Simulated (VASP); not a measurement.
Here is a VASP 6.6.1 calculation.

Contents of INCAR:

```
SYSTEM = TiCo4
  PREC = Accurate
  ENCUT = 600
  EDIFF = 1E-6
  ISMEAR = -1
  SIGMA = 0.1
  LREAL = .False.
  LASPH = .True.
  NELM = 200
  ALGO = Normal
  ISIF = 2
  LWAVE = .False.
  LCHARG = .False.
  ISPIN = 2
  MAGMOM = 2 2 2 3 3 3 3 3 3 3 3 3 3 3 3
  LORBIT = 11
  LMAXMIX = 4
  GGA = PE
  NBANDS = 89
  GGA_COMPAT = .False.
```

KPOINTS

```
Automatic mesh
0
Gamma
  1 1 1
  0 0 0
```

POSCAR

```
TiCo4
1.0
    7.3514450000      0.0000000000      0.0000000000
    0.0000000000      7.3514450000      0.0000000000
    0.0000000000      0.0000000000      3.6757220000
Ti Co
3 12
Direct
    0.0046450000      0.2558423000      0.5111498000
    0.0032988000      0.4987082000      0.9921157000
    0.4940966000      0.2560410000      0.4876871000
    0.2495642000      0.9990085000      0.4960599000
    0.2505089000      0.2442417000      0.0085547000
    0.9958865000      0.7539613000      0.5010246000
    0.2473857000      0.5038278000      0.4960152000
    0.2567087000      0.7479835000      0.9880945000
    0.4997186000      0.9949317000      0.0010338000
    0.7535817000      0.0067246000      0.5085113000
    0.7510668000      0.2435862000      0.0129177000
    0.5013926000      0.5045148000      0.0132195000
    0.5023477000      0.7457925000      0.5024618000
    0.7484835000      0.4933003000      0.4922821000
    0.7556694000      0.7530237000      0.9996194000
```

Potentials or basis: VASP PAW PBE potentials, release 64 (Ti_sv, Co).

Launch:

```console
$ cat potpaw_PBE.64/Ti_sv/POTCAR potpaw_PBE.64/Co/POTCAR > POTCAR
$ mpirun -np 1 vasp_gam > vasp.out
```

**Question.** Estimate the net moment.

**Answer.** 16.16 μB per cell.

**Question.** What does it give for the pressure?

**Answer.** -15.2 GPa.

**Question.** What does it give for the largest force?

**Answer.** 1.986 eV/Å.

Forces in eV/Å, atoms in the order of the input:
```
Ti  -0.101 -1.930 -0.456
Ti  -0.238  1.662  0.520
Ti   0.140 -0.242  0.395
Co  -0.073 -0.806  0.022
Co   0.117 -0.147 -0.111
Co   0.030  0.214 -0.075
Co  -0.426  0.769 -0.019
Co   0.407  0.280  0.136
Co   0.015  0.098  0.018
Co   0.035 -0.657 -0.050
Co  -0.040 -0.204 -0.184
Co  -0.022 -0.245 -0.234
Co   0.064  0.196 -0.119
Co   0.612  0.835  0.116
Co  -0.520  0.178  0.042
```

Caveat: the k points lie up to 1.71 Å⁻¹ apart, too coarse for converged energies, forces and pressures; forces of over 1 eV/Å act on the atoms, so gaps and moduli don't describe the material at rest.

Cost: the PBE single point behind this (15 atoms in its input) took 4.5 min of wall time on one MPI rank of Intel Xeon (Emerald Rapids). The host was shared, so the time is rough.
